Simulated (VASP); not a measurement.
# Pb (Fd-3m) in VASP: a series of runs

The runs below take Pb through single point, relaxation of cell and atoms, with PBEsol, HF, PBEsol-based screened hybrid with 25 % exact exchange.

Everything below comes from runs of VASP 6.6.1. Logs are shortened: lines on timing, memory, paths and dates and some standing lists are left out, and cuts for length are marked.

## Step 1: The cell of the first run

The structure is cubic, space group Fd-3m (No. 227). Conventional cell: a = 6.878 Å, b = 6.878 Å, c = 6.878 Å, α = 90.00°, β = 90.00°, γ = 90.00°. Pb (site symmetry -43m) has 4 Pb at 2.98 Å within 3.9 Å.

This isn't the form of Pb at room conditions, which is fcc.

## Step 2: Single point, PBEsol, non-collinear spin, zero start, spin-orbit coupling

INCAR reads:

```
PREC = Accurate
ENCUT = 520
EDIFF = 1E-6
ISMEAR = -1
SIGMA = 0.05
LREAL = False
LASPH = True
NELM = 150
ALGO = Normal
ISIF = 2
LWAVE = False
LCHARG = False
LNONCOLLINEAR = True
MAGMOM = 0 0 0 0 0 0
LORBIT = 11
LSORBIT = True
GGA_COMPAT = False
LORBMOM = True
GGA = PS
NBANDS = 40
```

KPOINTS reads:

```
regular mesh
0
Gamma
  7 7 7
```

POSCAR reads:

```
Pb
1.0
    0.0000000000      3.4390000555      3.4390000555
    3.4390000555      0.0000000000      3.4390000555
    3.4390000555      3.4390000555      0.0000000000
Pb
2
Direct
    0.2500000000      0.2500000000      0.2500000000
    0.0000000000      0.0000000000      0.0000000000
```

Potentials or basis: VASP PAW PBE potentials, release 64 (Pb_d).

Launch:

```
$ cat potpaw_PBE.64/Pb_d/POTCAR > POTCAR
$ mpirun -np 1 vasp_ncl > vasp.out
```

OUTCAR:

```text
PREC = Accurate
   ENCUT = 520
   EDIFF = 1E-6
   ISMEAR = -1
   LREAL = False
   LASPH = True
   NELM = 150
   ISIF = 2
   LNONCOLLINEAR = True
   LORBIT = 11
   LSORBIT = True
   GGA = PS

 ion  position               nearest neighbor table
   1  0.250  0.250  0.250-   2 2.98   2 2.98   2 2.98   2 2.98
   2  0.000  0.000  0.000-   1 2.98   1 2.98   1 2.98   1 2.98

  LATTYP: Found a face centered cubic cell.
 ALAT       =     6.8780001110

  Lattice vectors:

 A1 = (   0.0000000000,   3.4390000555,   3.4390000555)
 A2 = (   3.4390000555,   0.0000000000,   3.4390000555)
 A3 = (   3.4390000555,   3.4390000555,   0.0000000000)

Analysis of symmetry for initial positions (statically):
=====================================================================
 Subroutine PRICEL returns:
 Original cell was already a primitive cell.

 Routine SETGRP: Setting up the symmetry group for a
 face centered cubic supercell.

 Subroutine GETGRP returns: Found 48 space group operations
 (whereof 24 operations were pure point group operations)
 out of a pool of 48 trial point group operations.

The static configuration has the point symmetry T_d .
 The point group associated with its full space group is O_h .

Analysis of symmetry for dynamics (positions and initial velocities):
=====================================================================
 Subroutine PRICEL returns:
 Original cell was already a primitive cell.

 Routine SETGRP: Setting up the symmetry group for a
 face centered cubic supercell.

 Subroutine GETGRP returns: Found 48 space group operations
 (whereof 24 operations were pure point group operations)
 out of a pool of 48 trial point group operations.

The dynamic configuration has the point symmetry T_d .
 The point group associated with its full space group is O_h .

Analysis of structural, dynamic, and magnetic symmetry:
=====================================================================
 Subroutine PRICEL returns:
 Original cell was already a primitive cell.

 Routine SETGRP: Setting up the symmetry group for a
 face centered cubic supercell.

 Subroutine GETGRP returns: Found 48 space group operations
 (whereof 24 operations were pure point group operations)
 out of a pool of 48 trial point group operations.

The overall configuration has the point symmetry T_d .
 The point group associated with its full space group is O_h .

 Subroutine INISYM returns: Found 48 space group operations
 (whereof 24 operations are pure point group operations),
 and found     1 'primitive' translations

----------------------------------------------------------------------------------------

                                     Primitive cell

  volume of cell :      81.3442

  direct lattice vectors                    reciprocal lattice vectors
     0.000000000  3.439000056  3.439000056    -0.145391100  0.145391100  0.145391100
     3.439000056  0.000000000  3.439000056     0.145391100 -0.145391100  0.145391100
     3.439000056  3.439000056  0.000000000     0.145391100  0.145391100 -0.145391100

  length of vectors
     4.863480519  4.863480519  4.863480519     0.251824772  0.251824772  0.251824772

  position of ions in fractional coordinates (direct lattice)
     0.250000000  0.250000000  0.250000000
     0.000000000  0.000000000  0.000000000

  ion indices of the primitive-cell ions
   primitive index   ion index
                 1           1
                 2           2

----------------------------------------------------------------------------------------

 KPOINTS: regular mesh

Automatic generation of k-mesh.
 Grid dimensions read from file:
 generate k-points for:    7    7    7

 Generating k-lattice:

  Cartesian coordinates                     Fractional coordinates (reciprocal lattice)
    -0.020770157  0.020770157  0.020770157     0.142857143  0.000000000  0.000000000
     0.020770157 -0.020770157  0.020770157     0.000000000  0.142857143  0.000000000
[... 95 lines left out ...]
 number of electron      28.0000001 magnetization      -0.0000000     -0.0000000     -0.0000000

 Free energy of the ion-electron system (eV)
  ---------------------------------------------------
  ext. energy  EPLUGINS =         0.00000000
  ---------------------------------------------------
  free energy    TOTEN  =        -8.56765778 eV

  energy without entropy =       -8.56563764  energy(sigma->0) =       -8.56664771

 E-fermi :   4.1695     XC(G=0):  -8.5909

 val. band max:        4.0239825417   @ k =   0.4286   0.0000   0.0000
 cond. band min:       4.2595995987   @ k =   0.1429   0.0000   0.0000
 fundamental gap:      0.2356170570
 Fermi energy:         4.1694981927

 k-point     1 :       0.0000    0.0000    0.0000
  band No.  band energies     occupation
      1     -14.1810      1.00000
      2     -14.1810      1.00000
      3     -14.1810      1.00000
      4     -14.1810      1.00000
      5     -14.0620      1.00000
      6     -14.0620      1.00000
[... 849 lines left out ...]
     39      12.7104      0.00000
     40      12.7104      0.00000

------------------------ aborting loop because EDIFF is reached ----------------------------------------

  FORCE on cell =-STRESS in cart. coord.  units (eV):
  Direction    XX          YY          ZZ          XY          YZ          ZX
  --------------------------------------------------------------------------------------
  -------------------------------------------------------------------------------------
  Total        0.3850145      0.3850145      0.3850145      0.0000000      0.0000000      0.0000000
  in kB        7.5833505      7.5833505      7.5833505      0.0000000      0.0000000      0.0000000
  external PRESSURE =       7.5833505 kB  Pullay stress =       0.0000000 kB

 VOLUME and BASIS-vectors are now :
 -----------------------------------------------------------------------------
  energy-cutoff  :      520.00
  volume of cell :       81.34
      direct lattice vectors                 reciprocal lattice vectors
     0.000000000  3.439000056  3.439000056    -0.145391100  0.145391100  0.145391100
     3.439000056  0.000000000  3.439000056     0.145391100 -0.145391100  0.145391100
     3.439000056  3.439000056  0.000000000     0.145391100  0.145391100 -0.145391100

 POSITION                                       TOTAL-FORCE (eV/Angst)
 -----------------------------------------------------------------------------------
      1.71950      1.71950      1.71950        -0.000000     -0.000000     -0.000000
      0.00000      0.00000      0.00000         0.000000      0.000000      0.000000
 -----------------------------------------------------------------------------------
    total drift:                                0.000000      0.000000      0.000000

  FREE ENERGIE OF THE ION-ELECTRON SYSTEM (eV)
  ---------------------------------------------------
  free  energy   TOTEN  =        -8.5676577796 eV

  energy  without entropy=       -8.5656376378  energy(sigma->0) =       -8.56664771

 orbital moment (x)

 # of ion     p       d       tot
 ----------------------------------------
  1         0.000   0.000   0.000
  2        -0.000  -0.000  -0.000
 ----------------------------------------
            0.000   0.000   0.000

 orbital moment (y)

 # of ion     p       d       tot
 ----------------------------------------
  1        -0.000   0.000  -0.000
  2        -0.000   0.000  -0.000
 ----------------------------------------
           -0.000   0.000  -0.000

 orbital moment (z)

 # of ion     p       d       tot
 ----------------------------------------
  1         0.000   0.000   0.000
  2         0.000   0.000   0.000
 ----------------------------------------
            0.000   0.000   0.000

 Spin-Orbit-Coupling matrix elements

 Ion:    1  E_soc:     -1.2662847
 l=   1
     0.0000000    -0.1431016    -0.1431016
    -0.1431016     0.0000000    -0.1431016
    -0.1431016    -0.1431016     0.0000000
 l=   2
     0.0000000    -0.0132722     0.0000000    -0.0132722    -0.0546736
    -0.0132722     0.0000000    -0.0410052    -0.0132722    -0.0136684
     0.0000000    -0.0410052     0.0000000    -0.0410052     0.0000000
    -0.0132722    -0.0132722    -0.0410052     0.0000000    -0.0136684
    -0.0546736    -0.0136684     0.0000000    -0.0136684     0.0000000
 l=   3
     0.0000000     0.0000000     0.0000000     0.0000000     0.0000000     0.0000000     0.0000000
     0.0000000     0.0000000     0.0000000     0.0000000     0.0000000     0.0000000     0.0000000
     0.0000000     0.0000000     0.0000000     0.0000000     0.0000000     0.0000000     0.0000000
     0.0000000     0.0000000     0.0000000     0.0000000     0.0000000     0.0000000     0.0000000
     0.0000000     0.0000000     0.0000000     0.0000000     0.0000000     0.0000000     0.0000000
     0.0000000     0.0000000     0.0000000     0.0000000     0.0000000     0.0000000     0.0000000
     0.0000000     0.0000000     0.0000000     0.0000000     0.0000000     0.0000000     0.0000000

 Ion:    2  E_soc:     -1.2662847
 l=   1
     0.0000000    -0.1431016    -0.1431016
    -0.1431016     0.0000000    -0.1431016
    -0.1431016    -0.1431016     0.0000000
 l=   2
     0.0000000    -0.0132722     0.0000000    -0.0132722    -0.0546736
    -0.0132722     0.0000000    -0.0410052    -0.0132722    -0.0136684
     0.0000000    -0.0410052     0.0000000    -0.0410052     0.0000000
    -0.0132722    -0.0132722    -0.0410052     0.0000000    -0.0136684
    -0.0546736    -0.0136684     0.0000000    -0.0136684     0.0000000
 l=   3
     0.0000000     0.0000000     0.0000000     0.0000000     0.0000000     0.0000000     0.0000000
     0.0000000     0.0000000     0.0000000     0.0000000     0.0000000     0.0000000     0.0000000
     0.0000000     0.0000000     0.0000000     0.0000000     0.0000000     0.0000000     0.0000000
     0.0000000     0.0000000     0.0000000     0.0000000     0.0000000     0.0000000     0.0000000
     0.0000000     0.0000000     0.0000000     0.0000000     0.0000000     0.0000000     0.0000000
     0.0000000     0.0000000     0.0000000     0.0000000     0.0000000     0.0000000     0.0000000
     0.0000000     0.0000000     0.0000000     0.0000000     0.0000000     0.0000000     0.0000000

 total charge

# of ion       s       p       d       tot
------------------------------------------
    1        1.320   0.920   9.802  12.042
    2        1.320   0.920   9.802  12.042
--------------------------------------------------
tot          2.639   1.840  19.605  24.084

 magnetization (x)

# of ion       s       p       d       tot
------------------------------------------
    1       -0.000   0.000   0.000  -0.000
    2       -0.000  -0.000  -0.000  -0.000
--------------------------------------------------
tot         -0.000  -0.000   0.000  -0.000

 magnetization (y)

# of ion       s       p       d       tot
------------------------------------------
    1        0.000   0.000   0.000   0.000
    2       -0.000   0.000  -0.000   0.000
--------------------------------------------------
tot         -0.000   0.000  -0.000   0.000

 magnetization (z)

# of ion       s       p       d       tot
------------------------------------------
    1       -0.000   0.000   0.000   0.000
    2       -0.000  -0.000   0.000  -0.000
--------------------------------------------------
tot         -0.000   0.000   0.000  -0.000
```

It took 1.8 min on 1 thread of Intel Xeon Platinum 8259CL at 2.50GHz (Skylake/Cascade Lake), shared host; peak memory 0.42 GiB.

What came out:

| Quantity | Value |
| --- | --- |
| Free energy | -8.5677 eV |
| Pressure | 0.8 GPa |
| Net moment | 0.00 μB per cell |
| Valence electrons inside the program's atomic spheres | Pb 12.04 |

Moments on the atoms (μB; x, y, z):
```
Pb  0.00 0.00 0.00
Pb  0.00 0.00 0.00
```

Caveat: the PAW data sets were made with another functional, which shifts forces and pressure a little.

[end of part 1 of 3]
